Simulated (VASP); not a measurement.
# Ge16H (a cell with a defect) in VASP: single point with PBE

Aim: the single point of Ge16H (a cell with a defect) with PBE.

Program: VASP 6.6.1. These are calculated values, not measurements. Logs are shortened: lines on timing, memory, paths and dates and some standing lists are left out, and cuts for length are marked.

## 1. The cell of the first run

The cell holds a defect, 17 atoms: a = 8.004 Å, b = 8.004 Å, c = 8.004 Å, α = 60.00°, β = 60.00°, γ = 60.00°.

## 2. Single point, PBE

Input file INCAR:

```
  PREC = Accurate
  ENCUT = 410
  EDIFF = 1E-6
  ISMEAR = -1
  SIGMA = 0.05
  LREAL = F
  LASPH = T
  NELM = 120
  ALGO = Normal
  ISIF = 2
  LWAVE = F
  LCHARG = F
  GGA = PE
  NBANDS = 126
  GGA_COMPAT = F
```

Input file KPOINTS:

```
regular mesh
0
Gamma
  2 2 2
```

Input file POSCAR:

```
Ge16H
1.0
    0.0000000000      5.6600000000      5.6600000000
    5.6600000000      0.0000000000      5.6600000000
    5.6600000000      5.6600000000      0.0000000000
Ge H
16 1
Direct
   -0.0562102473     -0.0213692580     -0.0123939929
    0.1560600707      0.1512190813     -0.0292932862
    0.0724558304      0.0183392226      0.3971731449
    0.0953710247      0.1207950530      0.6251766784
   -0.0162985866      0.5025000000     -0.0158038869
    0.1074469965      0.5978003534      0.1438604240
    0.0091431095      0.4797084806      0.5275353357
    0.1419964664      0.6359363958      0.6000883392
    0.5127031802      0.0083745583     -0.0153180212
    0.5862720848      0.1151943463      0.1560777385
    0.4731978799      0.0146819788      0.5443462898
    0.6845759717      0.1190989399      0.6102296820
    0.4703798587      0.5099381625      0.0515989399
    0.6069257951      0.6083215548      0.1816077739
    0.5130300353      0.4931713781      0.5638074205
    0.6458657244      0.6392579505      0.6655123675
    0.2179240283      0.2596378092      0.7233480565
```

Potentials or basis: VASP PAW PBE potentials, release 64 (Ge_d, H).

Launch:

```sh
$ cat potpaw_PBE.64/Ge_d/POTCAR potpaw_PBE.64/H/POTCAR > POTCAR
$ mpirun -np 1 vasp_std > vasp.out
```

OUTCAR:

```text
PREC = Accurate
   ENCUT = 410
   EDIFF = 1E-6
   ISMEAR = -1
   LREAL = F
   LASPH = T
   NELM = 120
   ISIF = 2
   GGA = PE

 ion  position               nearest neighbor table
   1  0.944  0.979  0.988-  10 2.39   4 2.40   6 2.53   2 2.60
   2  0.156  0.151  0.971-  17 1.63   5 2.47   9 2.53   1 2.60   3 2.83
   3  0.072  0.018  0.397-   4 2.45   8 2.56  12 2.60   2 2.83
   4  0.095  0.121  0.625-   7 2.38   1 2.40   3 2.45  11 2.51
   5  0.984  0.502  0.984-   2 2.47   6 2.49  14 2.52   8 2.52
   6  0.107  0.598  0.144-  13 2.41   5 2.49   7 2.52   1 2.53
   7  0.009  0.480  0.528-   4 2.38   8 2.39  16 2.41   6 2.52
   8  0.142  0.636  0.600-   7 2.39  15 2.51   5 2.52   3 2.56
   9  0.513  0.008  0.985-  10 2.33  12 2.47   2 2.53  14 2.65
  10  0.586  0.115  0.156-   9 2.33   1 2.39  11 2.56  13 2.60
  11  0.473  0.015  0.544-  16 2.48   4 2.51  10 2.56  12 2.57
  12  0.685  0.119  0.610-   9 2.47  15 2.51  11 2.57   3 2.60
  13  0.470  0.510  0.052-  14 2.39   6 2.41  16 2.55  10 2.60
  14  0.607  0.608  0.182-  13 2.39   5 2.52  15 2.52   9 2.65
  15  0.513  0.493  0.564-  16 2.49  12 2.51   8 2.51  14 2.52
  16  0.646  0.639  0.666-   7 2.41  11 2.48  15 2.49  13 2.55
  17  0.218  0.260  0.723-   2 1.63

  LATTYP: Found a face centered cubic cell.
 ALAT       =    11.3200000000

  Lattice vectors:

 A1 = (   0.0000000000,   5.6600000000,   5.6600000000)
 A2 = (   5.6600000000,   0.0000000000,   5.6600000000)
 A3 = (   5.6600000000,   5.6600000000,   0.0000000000)

Analysis of symmetry for initial positions (statically):
=====================================================================
 Subroutine PRICEL returns:
 Original cell was already a primitive cell.

 Routine SETGRP: Setting up the symmetry group for a
 face centered cubic supercell.

 Subroutine GETGRP returns: Found  1 space group operations
 (whereof  1 operations were pure point group operations)
 out of a pool of 48 trial point group operations.

The static configuration has the point symmetry C_1 .

Analysis of symmetry for dynamics (positions and initial velocities):
=====================================================================
 Subroutine PRICEL returns:
 Original cell was already a primitive cell.

 Routine SETGRP: Setting up the symmetry group for a
 face centered cubic supercell.

 Subroutine GETGRP returns: Found  1 space group operations
 (whereof  1 operations were pure point group operations)
 out of a pool of 48 trial point group operations.

The dynamic configuration has the point symmetry C_1 .

 Subroutine INISYM returns: Found  1 space group operations
 (whereof  1 operations are pure point group operations),
 and found     1 'primitive' translations

----------------------------------------------------------------------------------------

                                     Primitive cell

  volume of cell :     362.6430

  direct lattice vectors                    reciprocal lattice vectors
     0.000000000  5.660000000  5.660000000    -0.088339223  0.088339223  0.088339223
     5.660000000  0.000000000  5.660000000     0.088339223 -0.088339223  0.088339223
     5.660000000  5.660000000  0.000000000     0.088339223  0.088339223 -0.088339223

  length of vectors
     8.004448763  8.004448763  8.004448763     0.153008022  0.153008022  0.153008022

  position of ions in fractional coordinates (direct lattice)
     0.943789753  0.978630742  0.987606007
     0.156060071  0.151219081  0.970706714
     0.072455830  0.018339223  0.397173145
     0.095371025  0.120795053  0.625176678
     0.983701413  0.502500000  0.984196113
     0.107446997  0.597800353  0.143860424
[... 9 lines left out ...]
     0.645865724  0.639257951  0.665512367
     0.217924028  0.259637809  0.723348057

  ion indices of the primitive-cell ions
   primitive index   ion index
                 1           1
                 2           2
                 3           3
                 4           4
                 5           5
                 6           6
[... 9 lines left out ...]
                16          16
                17          17

----------------------------------------------------------------------------------------

 KPOINTS: regular mesh

Automatic generation of k-mesh.
 Grid dimensions read from file:
 generate k-points for:    2    2    2

 Generating k-lattice:

  Cartesian coordinates                     Fractional coordinates (reciprocal lattice)
    -0.044169611  0.044169611  0.044169611     0.500000000  0.000000000  0.000000000
     0.044169611 -0.044169611  0.044169611     0.000000000  0.500000000  0.000000000
     0.044169611  0.044169611 -0.044169611     0.000000000  0.000000000  0.500000000

  Length of vectors
     0.076504011  0.076504011  0.076504011

  Shift w.r.t. Gamma in fractional coordinates (k-lattice)
     0.000000000  0.000000000  0.000000000

 Subroutine IBZKPT returns following result:
 ===========================================

 Found      8 irreducible k-points:

 Following reciprocal coordinates:
            Coordinates               Weight
  0.000000  0.000000  0.000000      1.000000
  0.500000  0.000000  0.000000      1.000000
  0.000000  0.500000  0.000000      1.000000
  0.000000  0.000000  0.500000      1.000000
  0.500000  0.500000  0.500000      1.000000
  0.500000  0.500000  0.000000      1.000000
  0.000000  0.500000  0.500000      1.000000
  0.500000  0.000000  0.500000      1.000000
   k-points           NKPTS =      8   k-points in BZ     NKDIM =      8   number of bands    NBANDS=    126
   number of dos      NEDOS =    301   number of ions     NIONS =     17
   total plane-waves  NPLWV = 157464
   dimension x,y,z NGX =    54 NGY =   54 NGZ =   54
   dimension x,y,z NGXF=   108 NGYF=  108 NGZF=  108
   ions per type =              16   1
   NGX,Y,Z   is equivalent  to a cutoff of  11.22, 11.22, 11.22 a.u.
   NGXF,Y,Z  is equivalent  to a cutoff of  22.43, 22.43, 22.43 a.u.
 SYSTEM =  unknown system
   PREC   = accura    normal or accurate (medium, high low for compatibility)
   ISTART =      0    job   : 0-new  1-cont  2-samecut
   ICHARG =      2    charge: 1-file 2-atom 10-const
   ISPIN  =      1    spin polarized calculation?
   LNONCOLLINEAR =      F non collinear calculations
   LSORBIT =      F    spin-orbit coupling
   LASPH  =      T    aspherical Exc in radial PAW
   ENCUT  =  410.0 eV  30.13 Ry    5.49 a.u.  13.22 13.22 13.22*2*pi/ulx,y,z
   NELM   =    120;   NELMIN=  2; NELMDL= -5     # of ELM steps
   EDIFF  = 0.1E-05   stopping-criterion for ELM
   LREAL  =      F    real-space projection
   EDIFFG = 0.1E-04   stopping-criterion for IOM
   NSW    =      0    number of steps for IOM
   IBRION =     -1    ionic relax: 0-MD 1-quasi-New 2-CG
   NFREE  =      0    steps in history (QN), initial steepest desc. (CG)
   ISIF   =      2    stress and relaxation
   ISYM   =      2    0-nonsym 1-usesym 2-fastsym
   POTIM  = 0.5000    time-step for ionic-motion
   TEBEG  =    0.0;   TEEND  =   0.0 temperature during run
   PSTRESS=    0.0 pullay stress
   NELECT =     225.0000    total number of electrons
   NUPDOWN=      -1.0000    fix difference up-down
   EMIN   =  10.00;   EMAX   =-10.00  energy-range for DOS
   EFERMI =   0.00;   METHOD = LEGACY
   ISMEAR =    -1;   SIGMA  =   0.05  broadening in eV -4-tet -1-fermi 0-gaus
   EFERMI_NEDOS =   21; number of points for ismear=-14 and -15
   IALGO  =     38    algorithm
   IMIX   =      4    mixing-type and parameters
     AMIX     =   0.40;   BMIX     =  1.00
     AMIX_MAG =   1.60;   BMIX_MAG =  1.00
  volume/ion in A,a.u.               =      21.33       143.96
  Fermi-wavevector in a.u.,A,eV,Ry     =   1.396291  2.638607 26.526303  1.949628
  Thomas-Fermi vector in A             =   2.519659
   LORBIT       =      0    0 simple, 1 ext, 2 COOP (PROOUT), +10 PAW based schemes
   GGA     = PE    functional components
   LHFCALC =     F    Hartree Fock is set to
   AEXX    =    0.0000 exact exchange contribution
   IVDW    =     0    specifies the selected vdW correction
   LEPSILON=     F    determine dielectric tensor
   LRPA    =     F    only Hartree local field effects (RPA)
 non-spin polarized calculation
  energy-cutoff  :      410.00
  volume of cell :      362.64
 maximum number of plane-waves:      6855
 NGX is ok and might be reduce to    54

 number of electron     225.0000005 magnetization

 Free energy of the ion-electron system (eV)
  ---------------------------------------------------
  ext. energy  EPLUGINS =         0.00000000
  ---------------------------------------------------
  free energy    TOTEN  =       -70.68603037 eV

  energy without entropy =      -70.63847356  energy(sigma->0) =      -70.66225196

 E-fermi :   4.6932     XC(G=0): -10.0292

 val. band max:        4.6910551823   @ k =   0.5000   0.0000   0.0000
 cond. band min:       4.7506156901   @ k =   0.5000   0.0000   0.5000
 fundamental gap:      0.0595605078
 Fermi energy:         4.6931735505

 k-point     1 :       0.0000    0.0000    0.0000
  band No.  band energies     occupation
      1     -20.0075      2.00000
      2     -19.9866      2.00000
      3     -19.9579      2.00000
      4     -19.9263      2.00000
      5     -19.9194      2.00000
      6     -19.9082      2.00000
[... 116 lines left out ...]
    123       6.1726      0.00000
    124       7.4708      0.00000

 k-point     2 :       0.5000    0.0000    0.0000
  band No.  band energies     occupation
      1     -20.0099      2.00000
      2     -19.9887      2.00000
      3     -19.9585      2.00000
      4     -19.9290      2.00000
      5     -19.9221      2.00000
      6     -19.9169      2.00000
[... 878 lines left out ...]
    123       8.7045      0.00000
    124       8.8729      0.00000
 [bands above 124 left out]

------------------------ aborting loop because EDIFF is reached ----------------------------------------

  FORCE on cell =-STRESS in cart. coord.  units (eV):
  Direction    XX          YY          ZZ          XY          YZ          ZX
  --------------------------------------------------------------------------------------
  -------------------------------------------------------------------------------------
  Total        8.5720657      6.9468069      4.7921749      2.4090752      1.7849501      1.0750520
  in kB       37.8718729     30.6913873     21.1721010     10.6434310      7.8860107      4.7496410
  external PRESSURE =      29.9117871 kB  Pullay stress =       0.0000000 kB

 VOLUME and BASIS-vectors are now :
 -----------------------------------------------------------------------------
  energy-cutoff  :      410.00
  volume of cell :      362.64
      direct lattice vectors                 reciprocal lattice vectors
     0.000000000  5.660000000  5.660000000    -0.088339223  0.088339223  0.088339223
     5.660000000  0.000000000  5.660000000     0.088339223 -0.088339223  0.088339223
     5.660000000  5.660000000  0.000000000     0.088339223  0.088339223 -0.088339223

 POSITION                                       TOTAL-FORCE (eV/Angst)
 -----------------------------------------------------------------------------------
     11.12890     10.93170     10.88090         0.056628      1.458122      0.373980
      6.35010      6.37750      1.73920         0.325002      0.276420     -0.409332
      2.35180      2.65810      0.51390         0.037284     -0.236491     -0.704683
      4.22220      4.07830      1.22350        -1.032028      0.213428     -0.047767
      8.41470     11.13830      8.41190         0.354823      0.139578     -0.129901
      4.19780      1.42240      3.99170         0.374121     -0.580532     -0.086461
[... 9 lines left out ...]
      7.38500      7.42240      7.27380         0.572073     -0.390067     -0.989639
      5.56370      5.32760      2.70300        -0.007777      0.346763      0.100001
 -----------------------------------------------------------------------------------
    total drift:                                0.007192      0.004220      0.001186

  FREE ENERGIE OF THE ION-ELECTRON SYSTEM (eV)
  ---------------------------------------------------
  free  energy   TOTEN  =       -70.6860303654 eV

  energy  without entropy=      -70.6384735604  energy(sigma->0) =      -70.66225196
```

It took 11 min on 1 thread of Oxide Virtual Turin-like, shared host; peak memory 0.44 GiB.

Results:

| Quantity | Value |
| --- | --- |
| Free energy | -70.6860 eV |
| Pressure | 3.0 GPa |
| Largest force | 1.886 eV/Å |
| Band gap on the k mesh | zero (an odd number of electrons rules out a gap without spin polarisation) |

Forces on the atoms (eV/Å):
```
Ge   0.057  1.458  0.374
Ge   0.325  0.276 -0.409
Ge   0.037 -0.236 -0.705
Ge  -1.032  0.213 -0.048
Ge   0.355  0.140 -0.130
Ge   0.374 -0.581 -0.086
Ge  -0.308 -1.018  0.502
Ge   0.850  0.554  0.765
Ge  -0.871 -0.219 -1.417
Ge   1.801  0.335  0.447
Ge  -0.527  0.014  0.509
Ge  -0.361 -0.355  0.083
Ge  -1.275 -0.081 -0.027
Ge   0.439  0.031  1.040
Ge  -0.428 -0.488 -0.008
Ge   0.572 -0.390 -0.990
H   -0.008  0.347  0.100
```

Stress tensor (GPa, compression positive):
```
3.79 1.06 0.47
1.06 3.07 0.79
0.47 0.79 2.12
```

Levels at points of the mesh, in eV from the Fermi level:
```tsv
k point	band 109	band 110	band 111	band 112	band 113	band 114	band 115	band 116	band 117	band 118
(0.00, 0.00, 0.00)	-0.74	-0.65	-0.06	0.08	0.23	0.29	0.33	0.49	0.52	0.73
(0.50, 0.00, 0.00)	-1.54	-0.76	-0.49	-0.23	0.00	0.89	0.96	1.39	1.73	1.79
(0.00, 0.50, 0.00)	-1.54	-0.77	-0.47	-0.35	-0.20	0.74	0.91	1.22	1.39	1.43
(0.00, 0.00, 0.50)	-1.09	-0.68	-0.50	-0.35	-0.21	0.66	0.92	1.11	1.25	1.36
(0.50, 0.50, 0.50)	-1.09	-0.69	-0.53	-0.39	-0.02	0.68	0.91	1.14	1.43	1.86
(0.50, 0.50, 0.00)	-1.36	-0.95	-0.87	-0.75	-0.38	1.23	1.66	1.90	2.14	2.20
(0.00, 0.50, 0.50)	-1.28	-1.01	-0.83	-0.74	-0.06	1.18	1.59	1.66	1.89	1.99
(0.50, 0.00, 0.50)	-1.32	-0.97	-0.81	-0.79	0.06	1.35	1.55	1.79	1.86	2.10
```

Caveat: the k points lie up to 0.48 Å⁻¹ apart, too coarse for converged energies and pressures of a metal; the atoms stand as in a frame of molecular dynamics; an odd number of electrons without spin polarisation forces a metal; a magnetic or distorted state may lie lower.

The gap in the log of VASP goes by the Fermi energy; the results here count the filled bands.